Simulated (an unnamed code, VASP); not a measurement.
Two plane-wave programs on MgSi

The input INCAR:

```
SYSTEM = MgSi
  PREC = Accurate
  ENCUT = 520
  EDIFF = 1E-6
  ISMEAR = 1
  SIGMA = 0.1
  LREAL = .FALSE.
  LASPH = .TRUE.
  NELM = 100
  ALGO = Normal
  ISIF = 2
  LWAVE = .FALSE.
  LCHARG = .FALSE.
  GGA = PS
  NBANDS = 10
```

KPOINTS

```
regular mesh
0
G
  7 7 5
  0 0 0
```

Contents of POSCAR:

```
MgSi
1.0
    2.9169153833     -0.0222770051     -0.0116293178
   -0.0222770051      2.9164546179     -0.0009515807
   -0.0163972380     -0.0013422296      4.0736268344
Mg Si
1 1
Direct
    0.0639900000      0.9788700000      0.9916700000
    0.5234600000      0.4966400000      0.4804500000
```

Input for the unnamed code:

```yaml
crystal:
  lattice:
    - [2.9169153833117174, -0.0222770050599239, -0.011629317839285815]
    - [-0.0222770050599239, 2.9164546179192907, -0.0009515807017503465]
    - [-0.01639723798700334, -0.0013422296214162781, 4.073626834442542]
  atoms:
    - { symbol: Mg, position: [0.06399, 0.97887, 0.99167] }
    - { symbol: Si, position: [0.52346, 0.49664, 0.48045] }
basis:
  ecutwfc: 540.0
  xc_grid: 2
kpoints:
  mp_grid:
    grid: [7, 7, 5]
hamiltonian:
  xc: pbesol
scf:
  convergence:
    dr2_threshold: 1.0e-09
  occupations:
    method: cold
    width: 0.1
output:
  forces: true
  stress: true
```

Alike in both runs: task single point; functional PBEsol; k mesh 7 × 7 × 5; no spin polarisation.

|  | VASP | unnamed code |
| --- | --- | --- |
| version | VASP 6.6.1 | unnamed code |
| potentials or method | VASP PAW PBE potentials, release 64 (Mg, Si), cutoff 520 eV | plane waves, PAW |
| occupations | methfessel-paxton of order 1, width 0.1 eV | cold, width 0.1 eV |
| valence electrons in the cell | 6 | 14 |

```tsv
	VASP	unnamed code	unnamed code less VASP
pressure (GPa)	-1.6	-1.6	+0.03
traceless stress, the component that is largest in VASP (GPa)	2.96	2.88	-0.085
rms of the force components (eV/Å)	0.178	0.177	-0.0009
```

VASP's potentials were made for PBE, not for PBEsol. Atom by atom the forces differ by 0.001 eV/Å (rms over components). VASP's potentials hold 6 valence electrons a cell and the unnamed code's 14, so a difference there can come from the potentials and not from the codes. The unnamed code's warnings: stress scf threshold loose.
